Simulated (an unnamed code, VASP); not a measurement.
**Al4CoNi3 in VASP and in the unnamed code**

```
CELL_PARAMETERS angstrom
5.90762 0.00000 0.00000
0.00000 5.90762 0.00000
0.00000 0.00000 2.95381
ATOMIC_POSITIONS crystal
Al 0.25000 0.25000 0.50000
Al 0.25000 0.75000 0.50000
Al 0.75000 0.25000 0.50000
Al 0.75000 0.75000 0.50000
Co 0.00000 0.00000 0.00000
Ni 0.00000 0.50000 0.00000
Ni 0.50000 0.00000 0.00000
Ni 0.50000 0.50000 0.00000
```

Alike in both runs: task relaxation of cell and atoms; functional PBE; k mesh 4 × 4 × 6; occupations gaussian, width 0.1 eV; collinear spin.

```csv
,VASP,unnamed code
version,VASP 6.6.1,unnamed code
potentials or method,"VASP PAW PBE potentials, release 64 (Al, Co, Ni)","scalar-relativistic, plane waves, PAW"
plane-wave cutoff (eV),600,420
valence electrons in the cell,51,83
```

|  | VASP | unnamed code | unnamed code less VASP |
| --- | --- | --- | --- |
| gap on the k mesh at the Fermi level, each at its own relaxed structure (eV) | none | none | - |
| net moment per atom (μB) | 0.09 | 0.09 | +0.005 |
| size of the moment on the site where the two differ most (μB) | 0.56 | 0.59 | +0.032 |
| relaxed volume (Å³/atom) | 12.01 | 12.01 | +0.003 |
| relaxed length of the cell vector where the two differ most in proportion (Å) | 2.848 | 2.850 | +0.0023 |

Site moments also hang on the region over which each program counts them. A gap of «none» marks a metal or a gap that the smearing closes. VASP's potentials hold 51 valence electrons a cell and the unnamed code's 83, so a difference there can come from the potentials and not from the codes. The unnamed code's warnings: seeded moment not kept.

Run times:

- unnamed code: 72 s of wall time on 1 thread of an Intel Xeon 6975P-C (Granite Rapids), started by `dft run input.yaml --threads 1 --pin off --max-ram 2560MiB --backend cpu --events-out ev --progress --plain --runs-dir out`.

Each run was timed once on a shared host, so it is rough. The unnamed code's time covers its whole relaxation, of 5 steps. The unnamed code was a development build. These times show the scale of the cost.
